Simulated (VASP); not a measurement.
Runs of VASP 6.6.1 on AcCuSi. The structure is that of space group P-6m2 (No. 187), or close to it. The cells are those of the table. 

```tsv
task	cell	k mesh	cutoff (eV)	gap on the mesh (eV)	pressure (GPa)
single point	a = 4.479, b = 4.479, c = 4.823 Å, angles 90.0, 90.0, 120.0°, 3 atoms	6 × 6 × 4	520	none	(a)
single point	a = 4.403, b = 4.403, c = 4.742 Å, angles 90.0, 90.0, 120.0°, 3 atoms	6 × 6 × 4	520	none	-9.5
single point	a = 4.199, b = 4.199, c = 4.395 Å, angles 90.0, 90.0, 120.0°, 3 atoms	8 × 8 × 8	520	none	0.1
relaxation of shape and atoms at fixed volume	relaxed from a = 4.208, b = 4.208, c = 4.360 Å, angles 90.0, 90.0, 120.0°, 3 atoms	8 × 8 × 8	600	none	0.5
single point	a = 4.194, b = 4.194, c = 4.389 Å, angles 90.0, 90.0, 120.0°, 3 atoms	8 × 8 × 8	520	none	0.4
```

Alike in all rows: level PBEsol; potentials or basis VASP PAW PBE potentials, release 64 (Ac, Cu, Si); no spin polarisation; smearing gaussian 0.05 eV.

Q: Estimate the missing entries.

A: (a) -11.2.

Caveats: the PAW data sets were made with another functional, which shifts forces and pressure a little; spin-orbit coupling is left out, which moves the levels of the heavy elements; the cell stands under tension (at least some runs).

A k mesh can miss the band edges, and the runs leave out spin-orbit coupling on Ac.

A gap of «none» marks levels without a gap at the run's occupations.

Wall-clock times with 3 atoms in the input: PBEsol single point (4 runs), 43 to 76 s each; PBEsol cell relaxation, 2.9 min. They ran on one MPI rank of Intel Xeon Platinum 8259CL (Skylake/Cascade Lake). Launch command: `mpirun -np 1 vasp_std > vasp.out`. Each time covers all that its run computed. The hosts were shared, so the times are rough.
